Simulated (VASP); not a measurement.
# GaHgS in VASP: a series of runs, part 2 of 2

VASP 6.6.1. The steps go on from the part before.

**4. Single point, PBE**

File INCAR:

```
SYSTEM = GaHgS
ALGO = Normal
EDIFF = 1E-7
ENCUT = 520
GGA = PE
ISIF = 2
ISMEAR = 0
LASPH = .True.
LCHARG = .False.
LREAL = .False.
LWAVE = .False.
NBANDS = 22
NELM = 60
PREC = Accurate
SIGMA = 0.1
```

File KPOINTS:

```
k-points
0
Gamma
  14 14 8
  0 0 0
```

File POSCAR:

```
GaHgS
1.0
    3.5475118336      0.0000000000      0.0000000000
    0.0000000000      3.5475118336      0.0000000000
    0.0000000000      0.0000000000      5.8678871920
Ga Hg S
1 1 1
Direct
    0.5000000000      0.5000000000      0.0000000000
    0.5000000000      0.5000000000      0.5000000000
    0.0000000000      0.0000000000      0.0000000000
```

Potentials or basis: VASP PAW PBE potentials, release 64 (Ga_d, Hg, S).

Launch:

```console
$ cat potpaw_PBE.64/Ga_d/POTCAR potpaw_PBE.64/Hg/POTCAR potpaw_PBE.64/S/POTCAR > POTCAR
$ mpirun -np 1 vasp_std > vasp.out
```

OUTCAR:

```text
SYSTEM = GaHgS
   EDIFF = 1E-7
   ENCUT = 520
   GGA = PE
   ISIF = 2
   ISMEAR = 0
   LASPH = .True.
   LREAL = .False.
   NELM = 60
   PREC = Accurate

 ion  position               nearest neighbor table
   1  0.500  0.500  0.000-   3 2.51   3 2.51   3 2.51   3 2.51   2 2.93   2 2.93
   2  0.500  0.500  0.500-   1 2.93   1 2.93
   3  0.000  0.000  0.000-   1 2.51   1 2.51   1 2.51   1 2.51

  LATTYP: Found a simple tetragonal cell.
 ALAT       =     3.5475118336
 C/A-ratio  =     1.6540853046

  Lattice vectors:

 A1 = (   3.5475118336,   0.0000000000,   0.0000000000)
 A2 = (   0.0000000000,   3.5475118336,   0.0000000000)
 A3 = (   0.0000000000,   0.0000000000,   5.8678871920)

Analysis of symmetry for initial positions (statically):
=====================================================================
 Subroutine PRICEL returns:
 Original cell was already a primitive cell.

 Routine SETGRP: Setting up the symmetry group for a
 simple tetragonal supercell.

 Subroutine GETGRP returns: Found 16 space group operations
 (whereof 16 operations were pure point group operations)
 out of a pool of 16 trial point group operations.

The static configuration has the point symmetry D_4h.

Analysis of symmetry for dynamics (positions and initial velocities):
=====================================================================
 Subroutine PRICEL returns:
 Original cell was already a primitive cell.

 Routine SETGRP: Setting up the symmetry group for a
 simple tetragonal supercell.

 Subroutine GETGRP returns: Found 16 space group operations
 (whereof 16 operations were pure point group operations)
 out of a pool of 16 trial point group operations.

The dynamic configuration has the point symmetry D_4h.

 Subroutine INISYM returns: Found 16 space group operations
 (whereof 16 operations are pure point group operations),
 and found     1 'primitive' translations

----------------------------------------------------------------------------------------

                                     Primitive cell

  volume of cell :      73.8464

  direct lattice vectors                    reciprocal lattice vectors
     3.547511834  0.000000000  0.000000000     0.281887714  0.000000000  0.000000000
     0.000000000  3.547511834  0.000000000     0.000000000  0.281887714  0.000000000
     0.000000000  0.000000000  5.867887192     0.000000000  0.000000000  0.170419091

  length of vectors
     3.547511834  3.547511834  5.867887192     0.281887714  0.281887714  0.170419091

  position of ions in fractional coordinates (direct lattice)
     0.500000000  0.500000000  0.000000000
     0.500000000  0.500000000  0.500000000
     0.000000000  0.000000000  0.000000000

  ion indices of the primitive-cell ions
   primitive index   ion index
                 1           1
                 2           2
                 3           3

----------------------------------------------------------------------------------------

 KPOINTS: k-points

Automatic generation of k-mesh.
 Grid dimensions read from file:
 generate k-points for:   14   14    8

 Generating k-lattice:

  Cartesian coordinates                     Fractional coordinates (reciprocal lattice)
     0.020134837  0.000000000  0.000000000     0.071428571  0.000000000  0.000000000
     0.000000000  0.020134837  0.000000000     0.000000000  0.071428571  0.000000000
     0.000000000  0.000000000  0.021302386     0.000000000  0.000000000  0.125000000

  Length of vectors
     0.020134837  0.020134837  0.021302386

  Shift w.r.t. Gamma in fractional coordinates (k-lattice)
     0.000000000  0.000000000  0.000000000

 Subroutine IBZKPT returns following result:
 ===========================================

 Found    180 irreducible k-points:

 Following reciprocal coordinates:
            Coordinates               Weight
  0.000000  0.000000  0.000000      1.000000
  0.071429  0.000000  0.000000      4.000000
  0.142857  0.000000  0.000000      4.000000
  0.214286  0.000000  0.000000      4.000000
  0.285714  0.000000  0.000000      4.000000
  0.357143  0.000000  0.000000      4.000000
[... 16 lines left out ...]
  0.285714  0.214286  0.000000      8.000000
  0.357143  0.214286  0.000000      8.000000
 [... further k-points ...]
   k-points           NKPTS =    180   k-points in BZ     NKDIM =    180   number of bands    NBANDS=     22
   number of dos      NEDOS =    301   number of ions     NIONS =      3
   total plane-waves  NPLWV =  37632
   dimension x,y,z NGX =    28 NGY =   28 NGZ =   48
   dimension x,y,z NGXF=    56 NGYF=   56 NGZF=   96
   ions per type =               1   1   1
   NGX,Y,Z   is equivalent  to a cutoff of  13.12, 13.12, 13.60 a.u.
   NGXF,Y,Z  is equivalent  to a cutoff of  26.24, 26.24, 27.20 a.u.
 SYSTEM =  GaHgS
   PREC   = accura    normal or accurate (medium, high low for compatibility)
   ISTART =      0    job   : 0-new  1-cont  2-samecut
   ICHARG =      2    charge: 1-file 2-atom 10-const
   ISPIN  =      1    spin polarized calculation?
   LNONCOLLINEAR =      F non collinear calculations
   LSORBIT =      F    spin-orbit coupling
   LASPH  =      T    aspherical Exc in radial PAW
   ENCUT  =  520.0 eV  38.22 Ry    6.18 a.u.   6.60  6.60 10.91*2*pi/ulx,y,z
   NELM   =     60;   NELMIN=  2; NELMDL= -5     # of ELM steps
   EDIFF  = 0.1E-06   stopping-criterion for ELM
   LREAL  =      F    real-space projection
   EDIFFG = 0.1E-05   stopping-criterion for IOM
   NSW    =      0    number of steps for IOM
   IBRION =     -1    ionic relax: 0-MD 1-quasi-New 2-CG
   NFREE  =      0    steps in history (QN), initial steepest desc. (CG)
   ISIF   =      2    stress and relaxation
   ISYM   =      2    0-nonsym 1-usesym 2-fastsym
   POTIM  = 0.5000    time-step for ionic-motion
   TEBEG  =    0.0;   TEEND  =   0.0 temperature during run
   PSTRESS=    0.0 pullay stress
   NELECT =      31.0000    total number of electrons
   NUPDOWN=      -1.0000    fix difference up-down
   EMIN   =  10.00;   EMAX   =-10.00  energy-range for DOS
   EFERMI =   0.00;   METHOD = LEGACY
   ISMEAR =     0;   SIGMA  =   0.10  broadening in eV -4-tet -1-fermi 0-gaus
   EFERMI_NEDOS =   21; number of points for ismear=-14 and -15
   IALGO  =     38    algorithm
   IMIX   =      4    mixing-type and parameters
     AMIX     =   0.40;   BMIX     =  1.00
     AMIX_MAG =   1.60;   BMIX_MAG =  1.00
  volume/ion in A,a.u.               =      24.62       166.11
  Fermi-wavevector in a.u.,A,eV,Ry     =   1.225798  2.316422 20.443852  1.502581
  Thomas-Fermi vector in A             =   2.360823
   LORBIT       =      0    0 simple, 1 ext, 2 COOP (PROOUT), +10 PAW based schemes
   GGA     = PE    functional components
   LHFCALC =     F    Hartree Fock is set to
   AEXX    =    0.0000 exact exchange contribution
   IVDW    =     0    specifies the selected vdW correction
   LEPSILON=     F    determine dielectric tensor
   LRPA    =     F    only Hartree local field effects (RPA)
 non-spin polarized calculation
 Gauss-broadening in eV      SIGMA  =   0.10
  energy-cutoff  :      520.00
  volume of cell :       73.85
 maximum number of plane-waves:      2029
 NGX is ok and might be reduce to    28
   NGX = 13   NGY = 13   NGZ = 21

 number of electron      31.0000011 magnetization

 Free energy of the ion-electron system (eV)
  ---------------------------------------------------
  ext. energy  EPLUGINS =         0.00000000
  ---------------------------------------------------
  free energy    TOTEN  =        -7.75820599 eV

  energy without entropy =       -7.75269007  energy(sigma->0) =       -7.75544803

 E-fermi :   3.0221     XC(G=0):  -9.5157

 val. band max:        3.0152430760   @ k =   0.5000   0.0714   0.1250
 cond. band min:       3.0251221295   @ k =   0.5000   0.2143   0.0000
 fundamental gap:      0.0098790535
 Fermi energy:         3.0221402488

 k-point     1 :       0.0000    0.0000    0.0000
  band No.  band energies     occupation
      1     -12.3782      2.00000
      2     -12.0856      2.00000
      3     -12.0650      2.00000
      4     -12.0615      2.00000
      5     -12.0615      2.00000
      6     -10.8801      2.00000
[... 14 lines left out ...]
     21      12.3839      0.00000
     22      12.6801      0.00000
[... 552 lines left out ...]
  band No.  band energies     occupation
      1     -12.2556      2.00000
      2     -12.1416      2.00000
      3     -12.0816      2.00000
      4     -12.0683      2.00000
      5     -12.0265      2.00000
      6      -9.8897      2.00000
[... 14 lines left out ...]
     21      10.0491      0.00000
     22      11.0929      0.00000

 [... further k-points ...]

------------------------ aborting loop because EDIFF is reached ----------------------------------------

  FORCE on cell =-STRESS in cart. coord.  units (eV):
  Direction    XX          YY          ZZ          XY          YZ          ZX
  --------------------------------------------------------------------------------------
  -------------------------------------------------------------------------------------
  Total        0.0097402      0.0097402      0.0255560      0.0000000      0.0000000     -0.0000000
  in kB        0.2113230      0.2113230      0.5544652      0.0000000      0.0000000     -0.0000000
  external PRESSURE =       0.3257038 kB  Pullay stress =       0.0000000 kB

 VOLUME and BASIS-vectors are now :
 -----------------------------------------------------------------------------
  energy-cutoff  :      520.00
  volume of cell :       73.85
      direct lattice vectors                 reciprocal lattice vectors
     3.547511834  0.000000000  0.000000000     0.281887714  0.000000000  0.000000000
     0.000000000  3.547511834  0.000000000     0.000000000  0.281887714  0.000000000
     0.000000000  0.000000000  5.867887192     0.000000000  0.000000000  0.170419091

 POSITION                                       TOTAL-FORCE (eV/Angst)
 -----------------------------------------------------------------------------------
      1.77376      1.77376      0.00000         0.000000      0.000000      0.000000
      1.77376      1.77376      2.93394         0.000000      0.000000      0.000000
      0.00000      0.00000      0.00000         0.000000      0.000000      0.000000
 -----------------------------------------------------------------------------------
    total drift:                                0.000000      0.000000     -0.000000

  FREE ENERGIE OF THE ION-ELECTRON SYSTEM (eV)
  ---------------------------------------------------
  free  energy   TOTEN  =        -7.7582059854 eV

  energy  without entropy=       -7.7526900652  energy(sigma->0) =       -7.75544803
```

OSZICAR:

```text
N       E                     dE             d eps       ncg     rms          rms(c)
DAV:   1     0.236153861851E+03    0.23615E+03   -0.14418E+04  8230   0.177E+03
DAV:   2     0.131010461186E+02   -0.22305E+03   -0.20890E+03  8382   0.453E+02
DAV:   3    -0.772597878712E+01   -0.20827E+02   -0.20337E+02  9464   0.109E+02
DAV:   4    -0.832937259429E+01   -0.60339E+00   -0.60121E+00  9158   0.196E+01
DAV:   5    -0.834159580922E+01   -0.12223E-01   -0.12220E-01  9556   0.255E+00    0.723E+00
DAV:   6    -0.777820536836E+01    0.56339E+00   -0.85867E-01 11570   0.148E+01    0.486E+00
DAV:   7    -0.776331579232E+01    0.14890E-01   -0.26099E-01  9380   0.327E+00    0.179E+00
DAV:   8    -0.775881658391E+01    0.44992E-02   -0.31158E-02  9800   0.178E+00    0.383E-01
DAV:   9    -0.775808700692E+01    0.72958E-03   -0.38729E-03 10330   0.775E-01    0.263E-01
DAV:  10    -0.775820800064E+01   -0.12099E-03   -0.70687E-04  8876   0.160E-01    0.114E-01
DAV:  11    -0.775821564656E+01   -0.76459E-05   -0.33944E-04 11362   0.207E-01    0.334E-02
DAV:  12    -0.775820401321E+01    0.11633E-04   -0.52885E-05  9938   0.665E-02    0.209E-02
DAV:  13    -0.775820526453E+01   -0.12513E-05   -0.81135E-06  9472   0.150E-02    0.915E-03
DAV:  14    -0.775820583651E+01   -0.57198E-06   -0.10839E-06  9150   0.806E-03    0.372E-03
DAV:  15    -0.775820596055E+01   -0.12404E-06   -0.32393E-07  9174   0.516E-03    0.104E-03
DAV:  16    -0.775820598544E+01   -0.24889E-07   -0.68839E-08  5466   0.177E-03
   1 F= -.77582060E+01 E0= -.77554480E+01  d E =-.551592E-02
```

stdout:

```text
POSCAR found type information on POSCAR GaHgS
 POSCAR found :  3 types and       3 ions
 scaLAPACK will be used
 LDA part: xc-table for (Slater+PW92), standard interpolation
 POSCAR, INCAR and KPOINTS ok, starting setup
 FFT: planning ... GRIDC
 FFT: planning ... GRID_SOFT
 FFT: planning ... GRID
 WAVECAR not read
 entering main loop
```

It took 7.5 min on 1 thread of Oxide Virtual Turin-like, shared host; peak memory 0.39 GiB.

Results:

| Quantity | Value |
| --- | --- |
| Free energy | -7.7582 eV |
| Pressure | 0.0 GPa |
| Band gap on the k mesh | zero (an odd number of electrons rules out a gap without spin polarisation) |

Caveat: spin-orbit coupling is left out, which moves the levels of the heavy elements.

**5. Overview**

| cell | k mesh | smearing | gap on the mesh (eV) | pressure (GPa) |
| --- | --- | --- | --- | --- |
| a = 3.548, b = 3.548, c = 11.736 Å, 6 atoms, atomic positions A | 6 × 6 × 2 | gaussian 0.2 eV | none | 0.1 |
| a = 3.547, b = 3.546, c = 11.789 Å, 6 atoms, atomic positions B | 6 × 6 × 2 | gaussian 0.2 eV | none | 0.0 |
| a = 3.548, b = 3.548, c = 5.868 Å, 3 atoms, atomic positions C | 14 × 14 × 8 | gaussian 0.1 eV | none | 0.0 |

Alike in all rows: task single point; level PBE; potentials or basis VASP PAW PBE potentials, release 64 (Ga_d, Hg, S); no spin polarisation; cutoff (eV) 520.

Caveats: spin-orbit coupling is left out, which moves the levels of the heavy elements.

Total energies depend on the potentials used, so only differences within one code and one set of settings carry meaning.
